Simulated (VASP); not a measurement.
# Li3C2 (C2/m) in VASP: notebook

The runs below take Li3C2 through single point, with PBE.

Everything below comes from runs of VASP 6.6.1. Logs are shortened: lines on timing, memory, paths and dates and some standing lists are left out, and cuts for length are marked.

## (1) The cell of the first run

It takes space group C2/m (No. 12, monoclinic). Conventional cell: a = 8.081 Å, b = 2.567 Å, c = 6.309 Å, α = 90.00°, β = 108.30°, γ = 90.00°. Li (site symmetry m) has 3 C at 2.10 to 2.18 Å and 3 Li at 2.57 to 2.72 Å within 2.8 Å. Li (site symmetry 2/m) has 6 C at 2.23 to 2.25 Å and 4 Li at 2.57 to 2.72 Å within 2.9 Å. Within 1.9 Å of C (site symmetry m) lie 2 C at 1.43 Å.

## (2) Single point, PBE

INCAR

```
PREC     = Accurate       # precision mode
ENCUT    = 520            # plane-wave cutoff, eV
EDIFF    = 1E-7           # SCF threshold, eV
ISMEAR   = 0              # smearing method
SIGMA    = 0.1            # smearing width, eV
LREAL    = F              # projectors in reciprocal space
LASPH    = T              # aspherical terms in the spheres
NELM     = 100            # most SCF steps
ALGO     = Fast           # electronic algorithm
ISIF     = 2              # what is computed and relaxed
LWAVE    = F              # write WAVECAR
LCHARG   = F              # write CHGCAR
GGA      = PE             # functional
NBANDS   = 16             # bands
```

KPOINTS

```
regular mesh
0
Gamma
  16 16 6
```

POSCAR

```
Li3C2
1.0
    4.0398686563     -1.2834826347      0.0707629558
    4.0398686563      1.2834826347      0.0707629558
   -2.0851784037      0.0000000000      5.9547646923
Li C
3 2
Direct
    0.1824044164      0.1824044164      0.1808694813
    0.8175955836      0.8175955836      0.8191305187
    0.5000000000      0.5000000000      0.5000000000
    0.7638346966      0.7638346966      0.4578519743
    0.2361653034      0.2361653034      0.5421480257
```

Potentials or basis: VASP PAW PBE potentials, release 64 (Li_sv, C).

The run is started by

```
> cat potpaw_PBE.64/Li_sv/POTCAR potpaw_PBE.64/C/POTCAR > POTCAR
> mpirun -np 1 vasp_std > vasp.out
```

OUTCAR:

```text
PREC = Accurate
   ENCUT = 520
   EDIFF = 1E-7
   ISMEAR = 0
   LREAL = F
   LASPH = T
   NELM = 100
   ISIF = 2
   GGA = PE

 ion  position               nearest neighbor table
   1  0.182  0.182  0.181-   4 2.10   4 2.10   5 2.18
   2  0.818  0.818  0.819-   5 2.10   5 2.10   4 2.18
   3  0.500  0.500  0.500-   4 2.23   5 2.23   5 2.25   5 2.25   4 2.25   4 2.25
   4  0.764  0.764  0.458-   5 1.43   5 1.43   1 2.10   1 2.10   2 2.18   3 2.23   3 2.25   3 2.25

   5  0.236  0.236  0.542-   4 1.43   4 1.43   2 2.10   2 2.10   1 2.18   3 2.23   3 2.25   3 2.25

  LATTYP: Found a base centered monoclinic cell.
 ALAT       =     8.0809767123
 B/A-ratio  =     0.3176553232
 C/A-ratio  =     0.7807588467
 COS(beta)  =    -0.3139130950

  Lattice vectors:

 A1 = (   4.0398686563,  -1.2834826347,   0.0707629558)
 A2 = (   4.0398686563,   1.2834826347,   0.0707629558)
 A3 = (  -2.0851784037,   0.0000000000,   5.9547646923)

Analysis of symmetry for initial positions (statically):
=====================================================================
 Subroutine PRICEL returns:
 Original cell was already a primitive cell.

 Routine SETGRP: Setting up the symmetry group for a
 base centered monoclinic supercell.

 Subroutine GETGRP returns: Found  4 space group operations
 (whereof  4 operations were pure point group operations)
 out of a pool of  4 trial point group operations.

The static configuration has the point symmetry C_2h.

Analysis of symmetry for dynamics (positions and initial velocities):
=====================================================================
 Subroutine PRICEL returns:
 Original cell was already a primitive cell.

 Routine SETGRP: Setting up the symmetry group for a
 base centered monoclinic supercell.

 Subroutine GETGRP returns: Found  4 space group operations
 (whereof  4 operations were pure point group operations)
 out of a pool of  4 trial point group operations.

The dynamic configuration has the point symmetry C_2h.

 Subroutine INISYM returns: Found  4 space group operations
 (whereof  4 operations are pure point group operations),
 and found     1 'primitive' translations

----------------------------------------------------------------------------------------

                                     Primitive cell

  volume of cell :      62.1309
[... 91 lines left out ...]
   LSORBIT =      F    spin-orbit coupling
   LASPH  =      T    aspherical Exc in radial PAW
   ENCUT  =  520.0 eV  38.22 Ry    6.18 a.u.   7.88  7.88 11.73*2*pi/ulx,y,z
   NELM   =    100;   NELMIN=  2; NELMDL= -5     # of ELM steps
   EDIFF  = 0.1E-06   stopping-criterion for ELM
   LREAL  =      F    real-space projection
   EDIFFG = 0.1E-05   stopping-criterion for IOM
   NSW    =      0    number of steps for IOM
   IBRION =     -1    ionic relax: 0-MD 1-quasi-New 2-CG
   NFREE  =      0    steps in history (QN), initial steepest desc. (CG)
   ISIF   =      2    stress and relaxation
   ISYM   =      2    0-nonsym 1-usesym 2-fastsym
   POTIM  = 0.5000    time-step for ionic-motion
   TEBEG  =    0.0;   TEEND  =   0.0 temperature during run
   PSTRESS=    0.0 pullay stress
   NELECT =      17.0000    total number of electrons
   NUPDOWN=      -1.0000    fix difference up-down
   EMIN   =  10.00;   EMAX   =-10.00  energy-range for DOS
   EFERMI =   0.00;   METHOD = LEGACY
   ISMEAR =     0;   SIGMA  =   0.10  broadening in eV -4-tet -1-fermi 0-gaus
   EFERMI_NEDOS =   21; number of points for ismear=-14 and -15
   IALGO  =     68    algorithm
   IMIX   =      4    mixing-type and parameters
     AMIX     =   0.40;   BMIX     =  1.00
     AMIX_MAG =   1.60;   BMIX_MAG =  1.00
  volume/ion in A,a.u.               =      12.43        83.86
  Fermi-wavevector in a.u.,A,eV,Ry     =   1.062809  2.008418 15.368643  1.129563
  Thomas-Fermi vector in A             =   2.198273
   LORBIT       =      0    0 simple, 1 ext, 2 COOP (PROOUT), +10 PAW based schemes
   GGA     = PE    functional components
   LHFCALC =     F    Hartree Fock is set to
   AEXX    =    0.0000 exact exchange contribution
   IVDW    =     0    specifies the selected vdW correction
   LEPSILON=     F    determine dielectric tensor
   LRPA    =     F    only Hartree local field effects (RPA)
 non-spin polarized calculation
 RMM-DIIS sequential band-by-band and
 Gauss-broadening in eV      SIGMA  =   0.10
  energy-cutoff  :      520.00
  volume of cell :       62.13
 maximum number of plane-waves:      1691
   NGX = 15   NGY = 15   NGZ = 23

 number of electron      16.9999997 magnetization

 Free energy of the ion-electron system (eV)
  ---------------------------------------------------
  ext. energy  EPLUGINS =         0.00000000
  ---------------------------------------------------
  free energy    TOTEN  =       -23.73026362 eV

  energy without entropy =      -23.72542184  energy(sigma->0) =      -23.72784273

 E-fermi :   2.7043     XC(G=0):  -8.4033

 val. band max:        2.6999003823   @ k =   0.2500   0.1250   0.3333
 cond. band min:       2.7127092037   @ k =  -0.2500   0.0000   0.3333
 fundamental gap:      0.0128088213
 Fermi energy:         2.7043007694

 k-point     1 :       0.0000    0.0000    0.0000
  band No.  band energies     occupation
      1     -43.7199      2.00000
      2     -43.7069      2.00000
      3     -43.6731      2.00000
      4     -14.3732      2.00000
      5      -4.3170      2.00000
      6      -3.7759      2.00000
[... 433 lines left out ...]
      3     -43.6675      2.00000
      4     -14.1355      2.00000
      5      -4.3706      2.00000
      6      -3.9536      2.00000
[... 8 lines left out ...]
     15      10.8242      0.00000
     16      12.9423      0.00000

 [... further k-points ...]
[... 5 lines left out ...]
  --------------------------------------------------------------------------------------
  -------------------------------------------------------------------------------------
  Total       -0.0340489      0.1053152     -0.0166508      0.0000000      0.0000000     -0.0098815
  in kB       -0.8780223      2.7157776     -0.4293757      0.0000000      0.0000000     -0.2548166
  external PRESSURE =       0.4694599 kB  Pullay stress =       0.0000000 kB

 VOLUME and BASIS-vectors are now :
 -----------------------------------------------------------------------------
  energy-cutoff  :      520.00
  volume of cell :       62.13
      direct lattice vectors                 reciprocal lattice vectors
     4.039868656 -1.283482635  0.070762956     0.123011891 -0.389565068  0.043075042
     4.039868656  1.283482635  0.070762956     0.123011891  0.389565068  0.043075042
    -2.085178404  0.000000000  5.954764692    -0.002923603  0.000000000  0.166908991

 POSITION                                       TOTAL-FORCE (eV/Angst)
 -----------------------------------------------------------------------------------
      1.09663      0.00000      1.10285        -0.000925      0.000000     -0.008669
      4.89792      0.00000      4.99344         0.000925      0.000000      0.008669
      2.99728      0.00000      3.04815         0.000000      0.000000      0.000000
      5.21688      0.00000      2.83450         0.020351      0.000000     -0.017977
      0.77768      0.00000      3.26179        -0.020351      0.000000      0.017977
 -----------------------------------------------------------------------------------
    total drift:                                0.000000     -0.000000     -0.000000

  FREE ENERGIE OF THE ION-ELECTRON SYSTEM (eV)
  ---------------------------------------------------
  free  energy   TOTEN  =       -23.7302636238 eV

  energy  without entropy=      -23.7254218383  energy(sigma->0) =      -23.72784273
```

Run time: 7.5 min. Hardware: 1 thread of Intel Xeon 6975P-C (Granite Rapids), shared host; peak memory 0.45 GiB.

What came out:

| Item | Value |
| --- | --- |
| Free energy | -23.7303 eV |
| Largest force | 0.027 eV/Å |
| Band gap on the k mesh | zero (an odd number of electrons rules out a gap without spin polarisation) |

Forces on the atoms (eV/Å):
```
Li  -0.001  0.000 -0.009
Li   0.001  0.000  0.009
Li   0.000  0.000  0.000
C    0.020  0.000 -0.018
C   -0.020  0.000  0.018
```

Caveat: the cutoff is under 1.25 times the usual one of these potentials, so pressure, stress and relaxed cells hold a basis-set (Pulay) error.

## (3) Single point, PBE

INCAR

```
ALGO = Fast ; EDIFF = 1E-7
ENCUT = 520 ; GGA = PE
ISIF = 2 ; ISMEAR = 0
LASPH = True ; LCHARG = False
LREAL = False ; LWAVE = False
NBANDS = 16 ; NELM = 100
PREC = Accurate ; SIGMA = 0.1
```

KPOINTS

```
k-points
0
Gamma
  16 16 6
```

POSCAR is that of step 2.

Potentials or basis: VASP PAW PBE potentials, release 64 (Li_sv, C).

The run is started by

```
> cat potpaw_PBE.64/Li_sv/POTCAR potpaw_PBE.64/C/POTCAR > POTCAR
> mpirun -np 1 vasp_std > vasp.out
```

Wall time 12 min (1 thread of AMD EPYC 9R45 (Zen 5), shared host); peak memory 0.43 GiB.

The run converged. Its results:

| Item | Value |
| --- | --- |
| Free energy | -23.7303 eV |
| Largest force | 0.027 eV/Å |
| Band gap on the k mesh | zero (an odd number of electrons rules out a gap without spin polarisation) |

Forces on the atoms (eV/Å):
```
Li  -0.001  0.000 -0.009
Li   0.001  0.000  0.009
Li   0.000  0.000  0.000
C    0.020  0.000 -0.018
C   -0.020  0.000  0.018
```

Levels at points of the mesh, in eV from the Fermi level:
```csv
k point,band 7,band 8,band 9,band 10,band 11,band 12
"(0.00, 0.00, 0.00)",-5.96,-2.67,0.88,2.80,3.33,3.88
"(0.50, 0.00, 0.00)",-3.39,-2.46,-1.57,3.09,3.77,5.14
"(0.50, 0.50, 0.00)",-5.98,-1.69,-0.22,2.01,2.45,5.12
"(0.00, 0.00, 0.50)",-5.96,-1.76,-0.77,3.49,3.97,4.46
"(0.50, 0.00, 0.50)",-3.33,-2.52,-1.52,3.04,3.93,5.66
"(0.50, 0.50, 0.50)",-5.98,-1.48,-0.14,0.48,4.81,4.86
```

Caveat: the cutoff is under 1.25 times the usual one of these potentials, so pressure, stress and relaxed cells hold a basis-set (Pulay) error.
